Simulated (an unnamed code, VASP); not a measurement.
## Ir: VASP beside the unnamed code

File INCAR:

```
ALGO = Normal
EDIFF = 1E-7
EDIFFG = -0.05
ENCUT = 600
GGA = CA
IBRION = 2
ISIF = 3
ISMEAR = 1
LASPH = True
LCHARG = False
LREAL = False
LWAVE = False
NELM = 80
NSW = 80
PREC = Accurate
SIGMA = 0.1
```

KPOINTS

```
k-points
0
Gamma
  14 14 8
```

File POSCAR:

```
Ir
1.0
    2.7513780000      0.0000000000      0.0000000000
   -1.3756890000      2.3827630000      0.0000000000
    0.0000000000      0.0000000000      4.4622900000
Ir
2
Direct
    0.6666666667      0.3333333333      0.7500000000
    0.3333333333      0.6666666667      0.2500000000
```

Input for the unnamed code:

```yaml
crystal:
  lattice:
    - [2.751378, 0.0, 0.0]
    - [-1.375689, 2.382763, 0.0]
    - [0.0, 0.0, 4.46229]
  atoms:
    - { symbol: Ir, position: [0.6666666666666666, 0.3333333333333333, 0.75] }
    - { symbol: Ir, position: [0.3333333333333333, 0.6666666666666666, 0.25] }
basis:
  ecutwfc: 450.0
kpoints:
  mp_grid:
    grid: [14, 14, 8]
hamiltonian:
  xc: lda
  dispersion: none
scf:
  occupations:
    method: cold
relax:
  f_tol: 0.05
  cell: {}
```

Alike in both runs: task relaxation of cell and atoms; functional LDA; k mesh 14 × 14 × 8; no spin polarisation.

|  | VASP | unnamed code |
| --- | --- | --- |
| version | VASP 6.6.1 | unnamed code |
| potentials or method | VASP PAW LDA potentials, release 64 (Ir), cutoff 600 eV | plane waves, PAW |
| occupations | methfessel-paxton of order 1, width 0.1 eV | cold |
| valence electrons in the cell | 18 | 34 |

```tsv
	VASP	unnamed code	unnamed code less VASP
relaxed volume (Å³/atom)	14.01	13.90	-0.103
relaxed length of the cell vector where the two differ most in proportion (Å)	2.712	2.705	-0.0072
```

LDA's correlation is that of Perdew and Zunger in VASP and of Perdew and Wang (1992) in the unnamed code. VASP's potentials hold 18 valence electrons a cell and the unnamed code's 34, so a difference there can come from the potentials and not from the codes.

Spin-orbit coupling is off throughout.
